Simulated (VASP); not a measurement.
# K3SbI (Pm-3m) in VASP: single point with PBE

Aim: the single point of K3SbI with PBE.

All numbers are computed with VASP 6.6.1; they aren't measurements. Logs are shortened: lines on timing, memory, paths and dates and some standing lists are left out, and cuts for length are marked.

**1. The cell of the first run**

The structure is cubic, space group Pm-3m (No. 221). Conventional cell: a = 5.304 Å, b = 5.304 Å, c = 5.304 Å, α = 90.00°, β = 90.00°, γ = 90.00°. K (site symmetry 4/mmm) has 2 Sb at 2.65 Å within 3.5 Å. Sb (site symmetry m-3m) has 6 K at 2.65 Å within 3.5 Å. I (site symmetry m-3m) has 12 K at 3.75 Å and 8 Sb at 4.59 Å within 4.9 Å.

The cell was generated, and may not be a known phase.

**2. Single point, PBE**

INCAR

```
SYSTEM = K3SbI
  PREC = Accurate
  ENCUT = 500
  EDIFF = 1E-6
  ISMEAR = 0
  SIGMA = 0.1
  LREAL = .FALSE.
  LASPH = .TRUE.
  NELM = 120
  ALGO = Normal
  ISIF = 2
  LWAVE = .FALSE.
  LCHARG = .TRUE.
  GGA = PE
  LELF = .TRUE.
  LVHAR = .TRUE.
  NBANDS = 28
  GGA_COMPAT = .FALSE.
```

KPOINTS

```
regular mesh
0
G
  4 4 4
  0 0 0
```

POSCAR

```
K3SbI
1.0
    5.3039577400      0.0000000000      0.0000000000
    0.0000000000      5.3039577400      0.0000000000
    0.0000000000      0.0000000000      5.3039577400
K Sb I
3 1 1
Direct
    0.5000000000      0.5000000000      0.0000000000
    0.0000000000      0.5000000000      0.5000000000
    0.5000000000      0.0000000000      0.5000000000
    0.5000000000      0.5000000000      0.5000000000
    0.0000000000      0.0000000000      0.0000000000
```

Potentials or basis: VASP PAW PBE potentials, release 64 (K_sv, Sb, I).

Launch:

```sh
cat potpaw_PBE.64/K_sv/POTCAR potpaw_PBE.64/Sb/POTCAR potpaw_PBE.64/I/POTCAR > POTCAR
mpirun -np 1 vasp_std > vasp.out
```

OUTCAR:

```text
SYSTEM = K3SbI
   PREC = Accurate
   ENCUT = 500
   EDIFF = 1E-6
   ISMEAR = 0
   LREAL = .FALSE.
   LASPH = .TRUE.
   NELM = 120
   ISIF = 2
   GGA = PE

 ion  position               nearest neighbor table
   1  0.500  0.500  0.000-   4 2.65   4 2.65   2 3.75   2 3.75   3 3.75   3 3.75   3 3.75   3 3.75
                             2 3.75   2 3.75
   2  0.000  0.500  0.500-   4 2.65   4 2.65   1 3.75   1 3.75   3 3.75   1 3.75   3 3.75   3 3.75
                             1 3.75   3 3.75
   3  0.500  0.000  0.500-   4 2.65   4 2.65   1 3.75   1 3.75   1 3.75   2 3.75   2 3.75   1 3.75
                             2 3.75   2 3.75
   4  0.500  0.500  0.500-   1 2.65   2 2.65   3 2.65   1 2.65   3 2.65   2 2.65
   5  0.000  0.000  0.000-

  LATTYP: Found a simple cubic cell.
 ALAT       =     5.3039577400

  Lattice vectors:

 A1 = (   5.3039577400,   0.0000000000,   0.0000000000)
 A2 = (   0.0000000000,   5.3039577400,   0.0000000000)
 A3 = (   0.0000000000,   0.0000000000,   5.3039577400)

Analysis of symmetry for initial positions (statically):
=====================================================================
 Subroutine PRICEL returns:
 Original cell was already a primitive cell.

 Routine SETGRP: Setting up the symmetry group for a
 simple cubic supercell.

 Subroutine GETGRP returns: Found 48 space group operations
 (whereof 48 operations were pure point group operations)
 out of a pool of 48 trial point group operations.

The static configuration has the point symmetry O_h .

Analysis of symmetry for dynamics (positions and initial velocities):
=====================================================================
 Subroutine PRICEL returns:
 Original cell was already a primitive cell.

 Routine SETGRP: Setting up the symmetry group for a
 simple cubic supercell.

 Subroutine GETGRP returns: Found 48 space group operations
 (whereof 48 operations were pure point group operations)
 out of a pool of 48 trial point group operations.

The dynamic configuration has the point symmetry O_h .

 Subroutine INISYM returns: Found 48 space group operations
 (whereof 48 operations are pure point group operations),
 and found     1 'primitive' translations

----------------------------------------------------------------------------------------

                                     Primitive cell

  volume of cell :     149.2108

  direct lattice vectors                    reciprocal lattice vectors
     5.303957740  0.000000000  0.000000000     0.188538455  0.000000000  0.000000000
     0.000000000  5.303957740  0.000000000     0.000000000  0.188538455  0.000000000
     0.000000000  0.000000000  5.303957740     0.000000000  0.000000000  0.188538455

  length of vectors
     5.303957740  5.303957740  5.303957740     0.188538455  0.188538455  0.188538455

  position of ions in fractional coordinates (direct lattice)
     0.500000000  0.500000000  0.000000000
     0.000000000  0.500000000  0.500000000
     0.500000000  0.000000000  0.500000000
     0.500000000  0.500000000  0.500000000
     0.000000000  0.000000000  0.000000000

  ion indices of the primitive-cell ions
   primitive index   ion index
                 1           1
                 2           2
                 3           3
                 4           4
                 5           5

----------------------------------------------------------------------------------------

 KPOINTS: regular mesh

Automatic generation of k-mesh.
 Grid dimensions read from file:
 generate k-points for:    4    4    4

 Generating k-lattice:

  Cartesian coordinates                     Fractional coordinates (reciprocal lattice)
     0.047134614  0.000000000  0.000000000     0.250000000  0.000000000  0.000000000
     0.000000000  0.047134614  0.000000000     0.000000000  0.250000000  0.000000000
     0.000000000  0.000000000  0.047134614     0.000000000  0.000000000  0.250000000

  Length of vectors
     0.047134614  0.047134614  0.047134614

  Shift w.r.t. Gamma in fractional coordinates (k-lattice)
     0.000000000  0.000000000  0.000000000

 Subroutine IBZKPT returns following result:
 ===========================================

 Found     10 irreducible k-points:

 Following reciprocal coordinates:
            Coordinates               Weight
  0.000000  0.000000  0.000000      1.000000
  0.250000  0.000000  0.000000      6.000000
  0.500000  0.000000  0.000000      3.000000
  0.250000  0.250000  0.000000     12.000000
  0.500000  0.250000  0.000000     12.000000
  0.500000  0.500000  0.000000      3.000000
  0.250000  0.250000  0.250000      8.000000
  0.500000  0.250000  0.250000     12.000000
  0.500000  0.500000  0.250000      6.000000
  0.500000  0.500000  0.500000      1.000000
   k-points           NKPTS =     10   k-points in BZ     NKDIM =     10   number of bands    NBANDS=     28
   number of dos      NEDOS =    301   number of ions     NIONS =      5
   total plane-waves  NPLWV =  64000
   dimension x,y,z NGX =    40 NGY =   40 NGZ =   40
   dimension x,y,z NGXF=    80 NGYF=   80 NGZF=   80
   ions per type =               3   1   1
   NGX,Y,Z   is equivalent  to a cutoff of  12.54, 12.54, 12.54 a.u.
   NGXF,Y,Z  is equivalent  to a cutoff of  25.08, 25.08, 25.08 a.u.
 SYSTEM =  K3SbI
   PREC   = accura    normal or accurate (medium, high low for compatibility)
   ISTART =      0    job   : 0-new  1-cont  2-samecut
   ICHARG =      2    charge: 1-file 2-atom 10-const
   ISPIN  =      1    spin polarized calculation?
   LNONCOLLINEAR =      F non collinear calculations
   LSORBIT =      F    spin-orbit coupling
   LASPH  =      T    aspherical Exc in radial PAW
   ENCUT  =  500.0 eV  36.75 Ry    6.06 a.u.   9.67  9.67  9.67*2*pi/ulx,y,z
   NELM   =    120;   NELMIN=  2; NELMDL= -5     # of ELM steps
   EDIFF  = 0.1E-05   stopping-criterion for ELM
   LREAL  =      F    real-space projection
   EDIFFG = 0.1E-04   stopping-criterion for IOM
   NSW    =      0    number of steps for IOM
   IBRION =     -1    ionic relax: 0-MD 1-quasi-New 2-CG
   NFREE  =      0    steps in history (QN), initial steepest desc. (CG)
   ISIF   =      2    stress and relaxation
   ISYM   =      2    0-nonsym 1-usesym 2-fastsym
   POTIM  = 0.5000    time-step for ionic-motion
   TEBEG  =    0.0;   TEEND  =   0.0 temperature during run
   PSTRESS=    0.0 pullay stress
   NELECT =      39.0000    total number of electrons
   NUPDOWN=      -1.0000    fix difference up-down
   EMIN   =  10.00;   EMAX   =-10.00  energy-range for DOS
   EFERMI =   0.00;   METHOD = LEGACY
   ISMEAR =     0;   SIGMA  =   0.10  broadening in eV -4-tet -1-fermi 0-gaus
   EFERMI_NEDOS =   21; number of points for ismear=-14 and -15
   IALGO  =     38    algorithm
   IMIX   =      4    mixing-type and parameters
     AMIX     =   0.40;   BMIX     =  1.00
     AMIX_MAG =   1.60;   BMIX_MAG =  1.00
  volume/ion in A,a.u.               =      29.84       201.38
  Fermi-wavevector in a.u.,A,eV,Ry     =   1.046718  1.978010 14.906792  1.095618
  Thomas-Fermi vector in A             =   2.181568
   LORBIT       =      0    0 simple, 1 ext, 2 COOP (PROOUT), +10 PAW based schemes
   GGA     = PE    functional components
   LHFCALC =     F    Hartree Fock is set to
   AEXX    =    0.0000 exact exchange contribution
   IVDW    =     0    specifies the selected vdW correction
   LEPSILON=     F    determine dielectric tensor
   LRPA    =     F    only Hartree local field effects (RPA)
 non-spin polarized calculation
 Gauss-broadening in eV      SIGMA  =   0.10
  energy-cutoff  :      500.00
  volume of cell :      149.21
 maximum number of plane-waves:      3840
 NGX is ok and might be reduce to    40

 number of electron      38.9999994 magnetization

 Free energy of the ion-electron system (eV)
  ---------------------------------------------------
  ext. energy  EPLUGINS =         0.00000000
  ---------------------------------------------------
  free energy    TOTEN  =        -6.18126830 eV

  energy without entropy =       -6.16972843  energy(sigma->0) =       -6.17549837

 E-fermi :   4.1211     XC(G=0):  -8.5591

 val. band max:        4.0235467784   @ k =   0.5000   0.2500   0.0000
 cond. band min:       4.1921751205   @ k =   0.5000   0.0000   0.0000
 fundamental gap:      0.1686283422
 Fermi energy:         4.1210815578

 k-point     1 :       0.0000    0.0000    0.0000
  band No.  band energies     occupation
      1     -26.7497      2.00000
      2     -26.6381      2.00000
      3     -26.6381      2.00000
      4     -10.8216      2.00000
      5     -10.8216      2.00000
      6     -10.8216      2.00000
[... 20 lines left out ...]
     27       9.7935      0.00000
     28       9.7935      0.00000

 k-point     2 :       0.2500    0.0000    0.0000
  band No.  band energies     occupation
      1     -26.7359      2.00000
      2     -26.6535      2.00000
      3     -26.6380      2.00000
      4     -10.8393      2.00000
      5     -10.7929      2.00000
      6     -10.7929      2.00000
[... 20 lines left out ...]
     27       9.0490      0.00000
     28       9.9445      0.00000

 k-point     3 :       0.5000    0.0000    0.0000
  band No.  band energies     occupation
      1     -26.7126      2.00000
      2     -26.6785      2.00000
      3     -26.6379      2.00000
      4     -10.8504      2.00000
      5     -10.7612      2.00000
      6     -10.7612      2.00000
[... 20 lines left out ...]
     27       8.3206      0.00000
     28       9.4190      0.00000

 k-point     4 :       0.2500    0.2500    0.0000
  band No.  band energies     occupation
      1     -26.7239      2.00000
      2     -26.6582      2.00000
      3     -26.6467      2.00000
      4     -11.0557      2.00000
      5     -10.7641      2.00000
      6     -10.5806      2.00000
[... 144 lines left out ...]
     27       8.5964      0.00000
     28       8.8001      0.00000

 k-point     9 :       0.5000    0.5000    0.2500
  band No.  band energies     occupation
      1     -26.6780      2.00000
      2     -26.6780      2.00000
      3     -26.6765      2.00000
      4     -11.5445      2.00000
      5     -10.5015      2.00000
      6     -10.4514      2.00000
[... 20 lines left out ...]
     27       8.9883      0.00000
     28       9.0931      0.00000

 k-point    10 :       0.5000    0.5000    0.5000
  band No.  band energies     occupation
      1     -26.6778      2.00000
      2     -26.6778      2.00000
      3     -26.6778      2.00000
      4     -11.7013      2.00000
      5     -10.4423      2.00000
      6     -10.4423      2.00000
[... 20 lines left out ...]
     27       9.2235      0.00000
     28       9.4598      0.00000

------------------------ aborting loop because EDIFF is reached ----------------------------------------

  FORCE on cell =-STRESS in cart. coord.  units (eV):
  Direction    XX          YY          ZZ          XY          YZ          ZX
  --------------------------------------------------------------------------------------
  -------------------------------------------------------------------------------------
  Total       20.0961276     20.0961276     20.0961276      0.0000000      0.0000000      0.0000000
  in kB      215.7857671    215.7857671    215.7857671      0.0000000      0.0000000      0.0000000
  external PRESSURE =     215.7857671 kB  Pullay stress =       0.0000000 kB

 VOLUME and BASIS-vectors are now :
 -----------------------------------------------------------------------------
  energy-cutoff  :      500.00
  volume of cell :      149.21
      direct lattice vectors                 reciprocal lattice vectors
     5.303957740  0.000000000  0.000000000     0.188538455  0.000000000  0.000000000
     0.000000000  5.303957740  0.000000000     0.000000000  0.188538455  0.000000000
     0.000000000  0.000000000  5.303957740     0.000000000  0.000000000  0.188538455

 POSITION                                       TOTAL-FORCE (eV/Angst)
 -----------------------------------------------------------------------------------
      2.65198      2.65198      0.00000         0.000000      0.000000      0.000000
      0.00000      2.65198      2.65198         0.000000      0.000000      0.000000
      2.65198      0.00000      2.65198         0.000000      0.000000      0.000000
      2.65198      2.65198      2.65198         0.000000      0.000000      0.000000
      0.00000      0.00000      0.00000         0.000000      0.000000      0.000000
 -----------------------------------------------------------------------------------
    total drift:                               -0.000000     -0.000000     -0.000000

  FREE ENERGIE OF THE ION-ELECTRON SYSTEM (eV)
  ---------------------------------------------------
  free  energy   TOTEN  =        -6.1812683027 eV

  energy  without entropy=       -6.1697284309  energy(sigma->0) =       -6.17549837
```

Run time: 53 s. Hardware: 1 thread of Intel Xeon 8481C, shared host; peak memory 0.25 GiB.

Results:

```
Free energy            : -6.1813 eV
Pressure               : 21.6 GPa
Band gap on the k mesh : zero (an odd number of electrons rules out a gap without spin polarisation)
```

Levels at points of the mesh, in eV from the Fermi level:
```tsv
k point	band 16	band 17	band 18	band 19	band 20	band 21	band 22	band 23	band 24	band 25
(0.00, 0.00, 0.00)	-3.60	-3.60	0.76	0.76	0.76	1.02	1.66	1.66	2.29	2.29
(0.50, 0.00, 0.00)	-3.67	-3.67	-1.61	0.07	0.07	2.43	2.54	2.85	3.78	3.97
(0.50, 0.50, 0.00)	-4.18	-3.73	-1.53	-1.53	-0.25	2.80	3.10	3.19	3.19	4.59
(0.50, 0.50, 0.50)	-3.87	-3.87	-2.19	-2.19	-2.19	3.44	3.44	3.44	3.60	5.10
```

Caveat: the cell stands under pressure; spin-orbit coupling is left out, which moves the levels of the heavy elements.

The gap in the log of VASP goes by the Fermi energy; the results here count the filled bands.